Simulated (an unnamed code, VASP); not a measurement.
## Two plane-wave programs on Hf2N

```xyz
6
Lattice="5.2955 0.0000 0.0000 0.0000 5.2955 0.0000 0.0000 0.0000 3.2274" Properties=species:S:1:pos:R:3 pbc="T T T"
Hf    1.8121    1.3172    0.0000
Hf    3.4834    3.9784    0.0000
Hf    4.4599    1.3306    1.6137
Hf    0.8356    3.9649    1.6137
N     0.0000    0.0000    0.0000
N     2.6478    2.6478    1.6137
```

Change from the starting cell: mode 4 (21.0 1/cm) frozen in, largest displacement +0.350 Å.

Alike in both runs: task single point; functional PBEsol; k mesh 10 × 10 × 14; occupations gaussian, width 0.15 eV; no spin polarisation.

|  | VASP | unnamed code |
| --- | --- | --- |
| version | VASP 6.6.1 | unnamed code |
| potentials or method | VASP PAW PBE potentials, release 64 (Hf_pv, N) | scalar-relativistic, plane waves, PAW |
| plane-wave cutoff (eV) | 520 | 420 |
| valence electrons in the cell | 50 | 114 |

```tsv
	VASP	unnamed code	unnamed code less VASP
gap on the k mesh at the Fermi level (eV)	none	none	-
pressure (GPa)	-2.9	-1.9	+0.99
traceless stress, the component that is largest in VASP (GPa)	11.51	11.48	-0.024
rms of the force components (eV/Å)	0.425	0.415	-0.0101
```

VASP's potentials were made for PBE, not for PBEsol. Atom by atom the forces differ by 0.010 eV/Å (rms over components). A gap of «none» marks a metal or a gap that the smearing closes. VASP's potentials hold 50 valence electrons a cell and the unnamed code's 114, so a difference there can come from the potentials and not from the codes.

Neither program's run includes spin-orbit coupling.

How long it took:

|  | VASP | unnamed code |
| --- | --- | --- |
| wall time | not given | 30 s |
| run on | 1 core | 2 threads |
| processor | Intel Xeon 6975P-C (Granite Rapids) | Intel Xeon Platinum 8488C (Sapphire Rapids) |
| launch command | `mpirun -np 1 vasp_std > vasp.out` | `dft run input.yaml --threads 2 --pin off --max-ram 5120MiB --backend cpu --events-out ev --progress --plain --runs-dir out` |

Each time is that of a single run on a shared host, so it is rough. A time includes anything else that the run computed. The unnamed code was a development build. These times show the scale of the cost.
